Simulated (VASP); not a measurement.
# Pd (I4_1/amd) in VASP: relaxation of cell and atoms with PBE

Aim: the relaxation of cell and atoms of Pd with PBE.

All numbers are computed with VASP 6.6.1; they aren't measurements. Logs are shortened: lines on timing, memory, paths and dates and some standing lists are left out, and cuts for length are marked.

### 1 The cell of the first run

The structure is tetragonal, space group I4_1/amd (No. 141). Conventional cell: a = 4.855 Å, b = 4.855 Å, c = 2.670 Å, α = 90.00°, β = 90.00°, γ = 90.00°. Within 3.3 Å of Pd (site symmetry -4m2) lie 10 Pd at 2.52 to 3.15 Å.

### 2 Relaxation of cell and atoms, PBE, target pressure 0.67 GPa, at which the enthalpy is minimised

INCAR

```
PREC     = Accurate       # precision mode
ENCUT    = 600            # plane-wave cutoff, eV
EDIFF    = 1E-6           # SCF threshold, eV
ISMEAR   = -1             # smearing method
SIGMA    = 0.08           # smearing width, eV
LREAL    = False          # projectors in reciprocal space
LASPH    = True           # aspherical terms in the spheres
NELM     = 60             # most SCF steps
ALGO     = Normal         # electronic algorithm
ISIF     = 3              # what is computed and relaxed
LWAVE    = False          # write WAVECAR
LCHARG   = False          # write CHGCAR
GGA      = PE             # functional
IBRION   = 2              # ionic algorithm
NSW      = 60             # ionic steps
EDIFFG   = -0.005         # ionic threshold
PSTRESS  = 6.7
```

KPOINTS

```
regular mesh
0
Gamma
  16 16 16
```

POSCAR

```
Pd
1.0
   -2.4277009995      2.4277009995      1.3352355497
    2.4277009995     -2.4277009995      1.3352355497
    2.4277009995      2.4277009995     -1.3352355497
Pd
2
Direct
   -0.3750000000     -0.1250000000     -0.2500000000
    0.3750000000      0.1250000000      0.2500000000
```

Potentials or basis: VASP PAW PBE potentials, release 64 (Pd).

Launch:

```
$ cat potpaw_PBE.64/Pd/POTCAR > POTCAR
$ mpirun -np 1 vasp_std > vasp.out
```

OUTCAR:

```text
PREC = Accurate
   ENCUT = 600
   EDIFF = 1E-6
   ISMEAR = -1
   LREAL = False
   LASPH = True
   NELM = 60
   ISIF = 3
   GGA = PE
   IBRION = 2
   NSW = 60
   EDIFFG = -0.005
   PSTRESS = 6.7

 ion  position               nearest neighbor table
   1  0.625  0.875  0.750-   2 2.52   2 2.52   2 2.52   2 2.52   2 3.15   2 3.15   2 3.15   2 3.15

   2  0.375  0.125  0.250-   1 2.52   1 2.52   1 2.52   1 2.52   1 3.15   1 3.15   1 3.15   1 3.15

  LATTYP: Found a body centered tetragonal cell.
 ALAT       =     4.8554019990
 C/A-ratio  =     0.5500000000

  Lattice vectors:

 A1 = (  -2.4277009995,   2.4277009995,   1.3352355497)
 A2 = (   2.4277009995,  -2.4277009995,   1.3352355497)
 A3 = (   2.4277009995,   2.4277009995,  -1.3352355497)

Analysis of symmetry for initial positions (statically):
=====================================================================
 Subroutine PRICEL returns:
 Original cell was already a primitive cell.

 Routine SETGRP: Setting up the symmetry group for a
 body centered tetragonal supercell.

 Subroutine GETGRP returns: Found 16 space group operations
 (whereof  4 operations were pure point group operations)
 out of a pool of 16 trial point group operations.

The static configuration has the point symmetry C_2h.
 The point group associated with its full space group is D_4h.

Analysis of symmetry for dynamics (positions and initial velocities):
=====================================================================
 Subroutine PRICEL returns:
 Original cell was already a primitive cell.

 Routine SETGRP: Setting up the symmetry group for a
 body centered tetragonal supercell.

 Subroutine GETGRP returns: Found 16 space group operations
 (whereof  4 operations were pure point group operations)
 out of a pool of 16 trial point group operations.

The dynamic configuration has the point symmetry C_2h.
 The point group associated with its full space group is D_4h.

 Subroutine INISYM returns: Found 16 space group operations
 (whereof  4 operations are pure point group operations),
 and found     1 'primitive' translations

----------------------------------------------------------------------------------------

                                     Primitive cell

  volume of cell :      31.4781

  direct lattice vectors                    reciprocal lattice vectors
    -2.427700999  2.427700999  1.335235550     0.000000000  0.205956170  0.374465764
     2.427700999 -2.427700999  1.335235550     0.205956170  0.000000000  0.374465764
     2.427700999  2.427700999 -1.335235550     0.205956170  0.205956170  0.000000000

  length of vectors
     3.683791289  3.683791289  3.683791289     0.427367000  0.427367000  0.291266009

  position of ions in fractional coordinates (direct lattice)
     0.625000000  0.875000000  0.750000000
     0.375000000  0.125000000  0.250000000

  ion indices of the primitive-cell ions
   primitive index   ion index
                 1           1
                 2           2

----------------------------------------------------------------------------------------

 KPOINTS: regular mesh

Automatic generation of k-mesh.
 Grid dimensions read from file:
 generate k-points for:   16   16   16

 Generating k-lattice:

  Cartesian coordinates                     Fractional coordinates (reciprocal lattice)
     0.000000000  0.012872261  0.023404110     0.062500000  0.000000000  0.000000000
     0.012872261  0.000000000  0.023404110     0.000000000  0.062500000  0.000000000
     0.012872261  0.012872261  0.000000000     0.000000000  0.000000000  0.062500000

  Length of vectors
     0.026710437  0.026710437  0.018204126

  Shift w.r.t. Gamma in fractional coordinates (k-lattice)
     0.000000000  0.000000000  0.000000000

 Subroutine IBZKPT returns following result:
 ===========================================

 Found    349 irreducible k-points:

 Following reciprocal coordinates:
            Coordinates               Weight
  0.000000  0.000000  0.000000      1.000000
  0.062500 -0.000000  0.000000      8.000000
  0.125000 -0.000000  0.000000      8.000000
  0.187500 -0.000000  0.000000      8.000000
  0.250000 -0.000000  0.000000      8.000000
  0.312500 -0.000000  0.000000      8.000000
[... 16 lines left out ...]
 -0.125000  0.062500 -0.000000     16.000000
 -0.062500  0.062500  0.000000      4.000000
 [... further k-points ...]
   k-points           NKPTS =    349   k-points in BZ     NKDIM =    349   number of bands    NBANDS=     14
   number of dos      NEDOS =    301   number of ions     NIONS =      2
   total plane-waves  NPLWV =  27000
   dimension x,y,z NGX =    30 NGY =   30 NGZ =   30
   dimension x,y,z NGXF=    60 NGYF=   60 NGZF=   60
   ions per type =               2
   NGX,Y,Z   is equivalent  to a cutoff of  13.54, 13.54, 13.54 a.u.
   NGXF,Y,Z  is equivalent  to a cutoff of  27.08, 27.08, 27.08 a.u.
 SYSTEM =  unknown system
   PREC   = accura    normal or accurate (medium, high low for compatibility)
   ISTART =      0    job   : 0-new  1-cont  2-samecut
   ICHARG =      2    charge: 1-file 2-atom 10-const
   ISPIN  =      1    spin polarized calculation?
   LNONCOLLINEAR =      F non collinear calculations
   LSORBIT =      F    spin-orbit coupling
   LASPH  =      T    aspherical Exc in radial PAW
   ENCUT  =  600.0 eV  44.10 Ry    6.64 a.u.   7.36  7.36  7.36*2*pi/ulx,y,z
   NELM   =     60;   NELMIN=  2; NELMDL= -5     # of ELM steps
   EDIFF  = 0.1E-05   stopping-criterion for ELM
   LREAL  =      F    real-space projection
   EDIFFG = -.5E-02   stopping-criterion for IOM
   NSW    =     60    number of steps for IOM
   IBRION =      2    ionic relax: 0-MD 1-quasi-New 2-CG
   NFREE  =      1    steps in history (QN), initial steepest desc. (CG)
   ISIF   =      3    stress and relaxation
   ISYM   =      2    0-nonsym 1-usesym 2-fastsym
   POTIM  = 0.5000    time-step for ionic-motion
   TEBEG  =    0.0;   TEEND  =   0.0 temperature during run
   PSTRESS=    6.7 pullay stress
   NELECT =      20.0000    total number of electrons
   NUPDOWN=      -1.0000    fix difference up-down
   EMIN   =  10.00;   EMAX   =-10.00  energy-range for DOS
   EFERMI =   0.00;   METHOD = LEGACY
   ISMEAR =    -1;   SIGMA  =   0.08  broadening in eV -4-tet -1-fermi 0-gaus
   EFERMI_NEDOS =   21; number of points for ismear=-14 and -15
   IALGO  =     38    algorithm
   IMIX   =      4    mixing-type and parameters
     AMIX     =   0.40;   BMIX     =  1.00
     AMIX_MAG =   1.60;   BMIX_MAG =  1.00
  volume/ion in A,a.u.               =      15.74       106.21
  Fermi-wavevector in a.u.,A,eV,Ry     =   1.407393  2.659587 26.949811  1.980755
  Thomas-Fermi vector in A             =   2.529657
   LORBIT       =      0    0 simple, 1 ext, 2 COOP (PROOUT), +10 PAW based schemes
   GGA     = PE    functional components
   LHFCALC =     F    Hartree Fock is set to
   AEXX    =    0.0000 exact exchange contribution
   IVDW    =     0    specifies the selected vdW correction
   LEPSILON=     F    determine dielectric tensor
   LRPA    =     F    only Hartree local field effects (RPA)
 conjugate gradient relaxation of ions
 non-spin polarized calculation
  energy-cutoff  :      600.00
  volume of cell :       31.48
 maximum number of plane-waves:      1073
 NGX is ok and might be reduce to    30

--------------------------------------- Ionic step        1  -------------------------------------------

 number of electron      19.9999999 magnetization

 Free energy of the ion-electron system (eV)
  ---------------------------------------------------
  ext. energy  EPLUGINS =         0.00000000
  ---------------------------------------------------
  free energy    TOTEN  =        -9.69189073 eV

  energy without entropy =       -9.64164850  energy(sigma->0) =       -9.66676962

------------------------ aborting loop because EDIFF is reached ----------------------------------------

  FORCE on cell =-STRESS in cart. coord.  units (eV):
  Direction    XX          YY          ZZ          XY          YZ          ZX
  --------------------------------------------------------------------------------------
  -------------------------------------------------------------------------------------
  Total        2.6732030      2.6732030      1.4307969      0.0000000      0.0000000     -0.0000000
  in kB      136.0611865    136.0611865     72.8249696      0.0000000      0.0000000     -0.0000000
  external PRESSURE =     108.2824475 kB  Pullay stress =       6.7000000 kB
[... 97 lines left out ...]
  energy  without entropy=       -9.7187741265  energy(sigma->0) =       -9.74630253

  enthalpy is  TOTEN    =        -9.6329974956 eV   P V=        0.1408334442

[... ionic steps 4 to 8 ...]

--------------------------------------- Ionic step        9  -------------------------------------------

 number of electron      19.9999999 magnetization

------------------------ aborting loop because EDIFF is reached ----------------------------------------
[... 71 lines left out ...]
--------------------------------------- Ionic step       11  -------------------------------------------

 number of electron      19.9999999 magnetization

 Free energy of the ion-electron system (eV)
  ---------------------------------------------------
  ext. energy  EPLUGINS =         0.00000000
  ---------------------------------------------------
  free energy    TOTEN  =        -9.77510456 eV

  energy without entropy =       -9.72079670  energy(sigma->0) =       -9.74795063

 E-fermi :   7.9924     XC(G=0): -12.3174

 val. band max:        7.9905156403   @ k =   0.3125   0.1250   0.0625
 cond. band min:       7.9969375379   @ k =  -0.4375   0.4375   0.4375
 fundamental gap:      0.0064218975
 Fermi energy:         7.9923583766

 k-point     1 :       0.0000    0.0000    0.0000
  band No.  band energies     occupation
      1       1.6559      2.00000
      2       3.1689      2.00000
      3       3.6575      2.00000
      4       4.1651      2.00000
      5       4.4720      2.00000
      6       6.8581      2.00000
      7       6.8581      2.00000
      8       6.9046      2.00000
      9       6.9046      2.00000
     10       8.0024      0.93707
     11       8.7846      0.00010
     12      14.1734      0.00000
     13      14.1734      0.00000
     14      20.9285      0.00000
[... 377 lines left out ...]
      1       1.7119      2.00000
      2       3.2044      2.00000
      3       3.6807      2.00000
      4       4.1533      2.00000
      5       4.4595      2.00000
      6       6.8485      2.00000
      7       6.8713      2.00000
      8       6.9184      2.00000
      9       6.9187      2.00000
     10       7.9707      1.13456
     11       8.6845      0.00035
     12      13.8474      0.00000
     13      14.3373      0.00000
     14      21.0921      0.00000

 [... further k-points ...]

------------------------ aborting loop because EDIFF is reached ----------------------------------------

  FORCE on cell =-STRESS in cart. coord.  units (eV):
  Direction    XX          YY          ZZ          XY          YZ          ZX
  --------------------------------------------------------------------------------------
  -------------------------------------------------------------------------------------
  Total        0.1392985      0.1392985      0.1318647     -0.0000000      0.0000000      0.0000000
  in kB        6.6487695      6.6487695      6.2939529     -0.0000000      0.0000000      0.0000000
  external PRESSURE =      -0.1695027 kB  Pullay stress =       6.7000000 kB
[... 21 lines left out ...]
  energy  without entropy=       -9.7207966991  energy(sigma->0) =       -9.74795063

  enthalpy is  TOTEN    =        -9.6347327563 eV   P V=        0.1403718006

 reached required accuracy - stopping structural energy minimisation
```

Run time: 39 min. Hardware: 1 thread of Intel Xeon 8259CL, shared host; peak memory 0.29 GiB.

What came out:

```yaml
Free_energy: -9.7751 eV
Relaxed_volume: 16.78 Å³/atom
Relaxed_cell: a = 3.782 Å, b = 3.782 Å, c = 3.782 Å, α = 97.25°, β = 97.25°, γ = 138.40°
Space_group_after_relaxing_to_0.1_Å: I4_1/amd (No. 141)
Energy_change_on_relaxing_the_run_minimises_the_enthalpy: -41.6 meV/atom
Ionic_steps: 11
Pressure_after_relaxing: 0.7 GPa
Band_gap_on_the_k_mesh: zero (bands 10 and 11 overlap by 1.00 eV)
```

Step by step:
```csv
step,energy change (eV),largest force (eV/Å),pressure (GPa),volume (Å³)
1,0.0000,0.0000,11.50,31.48
2,0.0017,0.0000,-8.75,36.57
3,-0.0819,0.0000,0.22,33.68
4,-0.0818,0.0000,0.42,33.63
5,-0.0831,0.0000,0.70,33.55
6,-0.0831,0.0000,0.73,33.55
7,-0.0831,0.0000,0.74,33.55
8,-0.0833,0.0000,0.60,33.58
9,-0.0832,0.0000,0.68,33.56
10,-0.0832,0.0000,0.63,33.57
11,-0.0832,0.0000,0.65,33.57
```

Final structure:
```
Pd
1.0
    -2.49973    2.49973    1.34298
     2.49973   -2.49973    1.34298
     2.49973    2.49973   -1.34298
Pd
2
Direct
  0.62500 0.87500 0.75000
  0.37500 0.12500 0.25000
```

Caveat: the cell is relaxed towards a set pressure, so the run minimises the enthalpy, not the energy.
